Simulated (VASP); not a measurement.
# AcSb (P-6m2) in VASP: relaxation of shape and atoms at fixed volume with r2SCAN

Aim: the relaxation of shape and atoms at fixed volume of AcSb with r2SCAN.

Program: VASP 6.6.1. These are calculated values, not measurements. Logs are shortened: lines on timing, memory, paths and dates and some standing lists are left out, and cuts for length are marked.

### Step 1. The cell of the first run

It takes space group P-6m2 (No. 187, hexagonal). The conventional cell has a = 4.574 Å, b = 4.574 Å, c = 4.219 Å, α = 90.00°, β = 90.00°, γ = 120.00°. Ac (site symmetry -6m2) has 6 Sb at 3.38 Å and 8 Ac at 4.22 to 4.57 Å within 4.6 Å. Sb (site symmetry -6m2) has 6 Ac at 3.38 Å and 8 Sb at 4.22 to 4.57 Å within 4.6 Å.

### Step 2. Relaxation of shape and atoms at fixed volume, r2SCAN (38.22 Å³/atom)

POSCAR

```
AcSb
1.0
    4.5735414775     -0.0000000001      0.0000000000
   -2.2867707387      3.9608031048      0.0000000000
    0.0000000000      0.0000000000      4.2192597001
Ac Sb
1 1
Direct
    0.0000000000      0.0000000000      0.0000000000
    0.6666666667      0.3333333333      0.5000000000
```

INCAR.step1

```
PREC = Accurate ; ENCUT = 600
ISMEAR = 0 ; SIGMA = 0.05
LREAL = False ; LASPH = True
NELM = 100 ; GGA = PE
ALGO = Normal ; EDIFF = 1E-4
LWAVE = True ; LCHARG = False
```

INCAR.step2

```
PREC = Accurate ; ENCUT = 600
EDIFF = 1E-6 ; ISMEAR = 0
SIGMA = 0.05 ; LREAL = False
LASPH = True ; NELM = 100
ALGO = Normal ; ISIF = 4
LWAVE = False ; LCHARG = False
METAGGA = R2SCAN ; LMIXTAU = True
IBRION = 2 ; NSW = 60
EDIFFG = -0.01 ; ISTART = 1
```

KPOINTS

```
Automatic mesh
0
Gamma
  8 8 8
```

Potentials or basis: VASP PAW PBE potentials, release 64 (Ac, Sb).

Command:

```
> cat potpaw_PBE.64/Ac/POTCAR potpaw_PBE.64/Sb/POTCAR > POTCAR
> cp INCAR.step1 INCAR
> mpirun -np 1 vasp_std > vasp.out
> cp INCAR.step2 INCAR
> mpirun -np 1 vasp_std > vasp.out
```

OUTCAR:

```text
PREC = Accurate
   ENCUT = 600
   EDIFF = 1E-6
   ISMEAR = 0
   LREAL = False
   LASPH = True
   NELM = 100
   ISIF = 4
   METAGGA = R2SCAN
   IBRION = 2
   NSW = 60
   EDIFFG = -0.01
   ISTART = 1

 ion  position               nearest neighbor table
   1  0.000  0.000  0.000-   2 3.38   2 3.38   2 3.38   2 3.38   2 3.38   2 3.38
   2  0.667  0.333  0.500-   1 3.38   1 3.38   1 3.38   1 3.38   1 3.38   1 3.38

  LATTYP: Found a hexagonal cell.
 ALAT       =     4.5735414775
 C/A-ratio  =     0.9225366646

  Lattice vectors:

 A1 = (   4.5735414775,  -0.0000000001,   0.0000000000)
 A2 = (  -2.2867707387,   3.9608031048,   0.0000000000)
 A3 = (   0.0000000000,   0.0000000000,   4.2192597001)

Analysis of symmetry for initial positions (statically):
=====================================================================
 Subroutine PRICEL returns:
 Original cell was already a primitive cell.

 Routine SETGRP: Setting up the symmetry group for a
 hexagonal supercell.

 Subroutine GETGRP returns: Found 12 space group operations
 (whereof 12 operations were pure point group operations)
 out of a pool of 24 trial point group operations.

The static configuration has the point symmetry D_3h.

Analysis of symmetry for dynamics (positions and initial velocities):
=====================================================================
 Subroutine PRICEL returns:
 Original cell was already a primitive cell.

 Routine SETGRP: Setting up the symmetry group for a
 hexagonal supercell.

 Subroutine GETGRP returns: Found 12 space group operations
 (whereof 12 operations were pure point group operations)
 out of a pool of 24 trial point group operations.

The dynamic configuration has the point symmetry D_3h.

 Subroutine INISYM returns: Found 12 space group operations
 (whereof 12 operations are pure point group operations),
 and found     1 'primitive' translations

----------------------------------------------------------------------------------------

                                     Primitive cell

  volume of cell :      76.4315

  direct lattice vectors                    reciprocal lattice vectors
     4.573541478 -0.000000000  0.000000000     0.218648941  0.126237025  0.000000000
    -2.286770739  3.960803105  0.000000000     0.000000000  0.252474050  0.000000000
     0.000000000  0.000000000  4.219259700     0.000000000  0.000000000  0.237008402

  length of vectors
     4.573541478  4.573541477  4.219259700     0.252474050  0.252474050  0.237008402

  position of ions in fractional coordinates (direct lattice)
     0.000000000  0.000000000  0.000000000
     0.666666667  0.333333333  0.500000000

  ion indices of the primitive-cell ions
   primitive index   ion index
                 1           1
                 2           2

----------------------------------------------------------------------------------------

 KPOINTS: Automatic mesh

Automatic generation of k-mesh.
 Grid dimensions read from file:
 generate k-points for:    8    8    8

 Generating k-lattice:

  Cartesian coordinates                     Fractional coordinates (reciprocal lattice)
     0.027331118  0.015779628  0.000000000     0.125000000  0.000000000  0.000000000
     0.000000000  0.031559256  0.000000000     0.000000000  0.125000000  0.000000000
     0.000000000  0.000000000  0.029626050     0.000000000  0.000000000  0.125000000

  Length of vectors
     0.031559256  0.031559256  0.029626050

  Shift w.r.t. Gamma in fractional coordinates (k-lattice)
     0.000000000  0.000000000  0.000000000

 Subroutine IBZKPT returns following result:
[... 55 lines left out ...]
   ISIF   =      4    stress and relaxation
   ISYM   =      2    0-nonsym 1-usesym 2-fastsym
   POTIM  = 0.5000    time-step for ionic-motion
   TEBEG  =    0.0;   TEEND  =   0.0 temperature during run
   PSTRESS=    0.0 pullay stress
   NELECT =      16.0000    total number of electrons
   NUPDOWN=      -1.0000    fix difference up-down
   EMIN   =  10.00;   EMAX   =-10.00  energy-range for DOS
   EFERMI =   0.00;   METHOD = LEGACY
   ISMEAR =     0;   SIGMA  =   0.05  broadening in eV -4-tet -1-fermi 0-gaus
   EFERMI_NEDOS =   21; number of points for ismear=-14 and -15
   IALGO  =     38    algorithm
   IMIX   =      4    mixing-type and parameters
     AMIX     =   0.40;   BMIX     =  1.00
     AMIX_MAG =   1.60;   BMIX_MAG =  1.00
  volume/ion in A,a.u.               =      38.22       257.89
  Fermi-wavevector in a.u.,A,eV,Ry     =   0.972055  1.836917 12.856018  0.944891
  Thomas-Fermi vector in A             =   2.102322
   LORBIT       =      0    0 simple, 1 ext, 2 COOP (PROOUT), +10 PAW based schemes
   METAGGA = R2SCAN    functional components
   LHFCALC =     F    Hartree Fock is set to
   AEXX    =    0.0000 exact exchange contribution
   IVDW    =     0    specifies the selected vdW correction
   LEPSILON=     F    determine dielectric tensor
   LRPA    =     F    only Hartree local field effects (RPA)
 conjugate gradient relaxation of ions
 non-spin polarized calculation
 Gauss-broadening in eV      SIGMA  =   0.05
  energy-cutoff  :      600.00
  volume of cell :       76.43
 maximum number of plane-waves:      2568
 NGX is ok and might be reduce to    40
   NGX = 19   NGY = 19   NGZ = 17

--------------------------------------- Ionic step        1  -------------------------------------------

 number of electron      15.9999999 magnetization

 Free energy of the ion-electron system (eV)
  ---------------------------------------------------
  ext. energy  EPLUGINS =         0.00000000
  ---------------------------------------------------
  free energy    TOTEN  =       -96.83604992 eV

  energy without entropy =      -96.83541074  energy(sigma->0) =      -96.83573033

------------------------ aborting loop because EDIFF is reached ----------------------------------------

  FORCE on cell =-STRESS in cart. coord.  units (eV):
  Direction    XX          YY          ZZ          XY          YZ          ZX
  --------------------------------------------------------------------------------------
  -------------------------------------------------------------------------------------
  Total        0.9759908      0.9759908      1.0889026     -0.0000000      0.0000000     -0.0000000
  in kB       20.4589891     20.4589891     22.8258782     -0.0000000      0.0000000     -0.0000000
  external PRESSURE =      21.2479522 kB  Pullay stress =       0.0000000 kB

 VOLUME and BASIS-vectors are now :
 -----------------------------------------------------------------------------
  energy-cutoff  :      600.00
  volume of cell :       76.43
      direct lattice vectors                 reciprocal lattice vectors
     4.573541478 -0.000000000  0.000000000     0.218648941  0.126237025  0.000000000
    -2.286770739  3.960803105  0.000000000     0.000000000  0.252474050  0.000000000
     0.000000000  0.000000000  4.219259700     0.000000000  0.000000000  0.237008402

 POSITION                                       TOTAL-FORCE (eV/Angst)
 -----------------------------------------------------------------------------------
      0.00000      0.00000      0.00000        -0.000000      0.000000      0.000000
      2.28677      1.32027      2.10963         0.000000      0.000000      0.000000
 -----------------------------------------------------------------------------------
    total drift:                               -0.000000      0.000000      0.000000

  FREE ENERGIE OF THE ION-ELECTRON SYSTEM (eV)
  ---------------------------------------------------
  free  energy   TOTEN  =       -96.8360499197 eV

  energy  without entropy=      -96.8354107448  energy(sigma->0) =      -96.83573033

--------------------------------------- Ionic step        2  -------------------------------------------

 number of electron      15.9999999 magnetization

 Free energy of the ion-electron system (eV)
  ---------------------------------------------------
  ext. energy  EPLUGINS =         0.00000000
  ---------------------------------------------------
  free energy    TOTEN  =       -96.83615881 eV

  energy without entropy =      -96.83559392  energy(sigma->0) =      -96.83587636

 E-fermi :   6.0482     XC(G=0):  -9.6675

 val. band max:        6.0264232594   @ k =   0.1250   0.0000   0.0000
 cond. band min:       6.0715125784   @ k =   0.1250   0.0000   0.0000
 fundamental gap:      0.0450893190
 Fermi energy:         6.0482497183

 k-point     1 :       0.0000    0.0000    0.0000
  band No.  band energies     occupation
      1     -30.4906      2.00000
      2      -9.7540      2.00000
      3      -9.7540      2.00000
      4      -9.6221      2.00000
      5      -3.5695      2.00000
      6       4.8849      2.00000
      7       4.8849      2.00000
      8       5.9120      1.99988
      9       6.2582      0.00000
     10       7.9722      0.00000
     11       9.7555      0.00000
     12       9.7555      0.00000
[... 331 lines left out ...]
 k-point    24 :       0.3750   -0.0000    0.2500
  band No.  band energies     occupation
      1     -30.4720      2.00000
      2     -10.0667      2.00000
      3      -9.8242      2.00000
      4      -9.7950      2.00000
      5      -2.5050      2.00000
      6       3.1111      2.00000
      7       4.4830      2.00000
      8       4.8675      2.00000
      9       7.0422      0.00000
     10       8.7199      0.00000
     11       9.2233      0.00000
     12      10.2825      0.00000

 [... further k-points ...]
[... 5 lines left out ...]
  --------------------------------------------------------------------------------------
  -------------------------------------------------------------------------------------
  Total        1.0022314      1.0022314      1.0082377     -0.0000000      0.0000000      0.0000000
  in kB       21.0090525     21.0090525     21.1349585     -0.0000000      0.0000000      0.0000000
  external PRESSURE =      21.0510212 kB  Pullay stress =       0.0000000 kB

 VOLUME and BASIS-vectors are now :
 -----------------------------------------------------------------------------
  energy-cutoff  :      600.00
  volume of cell :       76.43
      direct lattice vectors                 reciprocal lattice vectors
     4.569393101 -0.000000000 -0.000000000     0.218847444  0.126351631 -0.000000000
    -2.284696550  3.957210505  0.000000000     0.000000000  0.252703261 -0.000000000
     0.000000000  0.000000000  4.226924185     0.000000000  0.000000000  0.236578646

 POSITION                                       TOTAL-FORCE (eV/Angst)
 -----------------------------------------------------------------------------------
      2.28470      3.95721     -0.00000         0.000000     -0.000000      0.000000
      2.28470      1.31907      2.11346        -0.000000      0.000000     -0.000000
 -----------------------------------------------------------------------------------
    total drift:                               -0.000000      0.000000     -0.000000

  FREE ENERGIE OF THE ION-ELECTRON SYSTEM (eV)
  ---------------------------------------------------
  free  energy   TOTEN  =       -96.8361588117 eV

  energy  without entropy=      -96.8355939175  energy(sigma->0) =      -96.83587636

 reached required accuracy - stopping structural energy minimisation
```

Wall time 4.4 min (1 thread of Intel Xeon Platinum 8488C (Sapphire Rapids), shared host); peak memory 0.32 GiB.

Results:

| Property | Result |
| --- | --- |
| Free energy | -96.8362 eV |
| Energy gained by relaxing | 0.1 meV/atom |
| Ionic steps | 2 |
| Pressure after relaxing | 2.1 GPa |
| Band gap on the k mesh | 0.05 eV |

The path:
```tsv
step	energy change (eV)	largest force (eV/Å)	pressure (GPa)	volume (Å³)
1	0.0000	0.0000	2.12	76.43
2	-0.0001	0.0000	2.11	76.43
```

Final structure:
```
CELL_PARAMETERS angstrom
4.56939 0.00000 0.00000
-2.28470 3.95721 0.00000
0.00000 0.00000 4.22692
ATOMIC_POSITIONS crystal
Ac 0.00000 0.00000 0.00000
Sb 0.66667 0.33333 0.50000
```

Levels at points of the mesh, in eV from the valence-band top:
```
           k point  band 4  band 5  band 6  band 7  band 8  band 9  band 10  band 11  band 12
(0.00, 0.00, 0.00)  -15.65   -9.60   -1.14   -1.14   -0.11    0.23     1.95     3.73     3.73
(0.50, 0.00, 0.00)  -15.58   -8.45   -3.34   -0.94   -0.48    0.09     3.47     3.65     4.11
(0.00, 0.00, 0.50)  -15.72   -8.05   -4.04   -0.77   -0.77    1.71     1.71     2.89     2.89
(0.50, 0.00, 0.50)  -15.79   -8.55   -2.69   -1.96   -1.76    1.38     3.55     4.44     4.78
```

Caveat: the PAW data sets were made with another functional, which shifts forces and pressure a little; spin-orbit coupling is left out, which moves the levels of the heavy elements. A k mesh can miss the band edges.
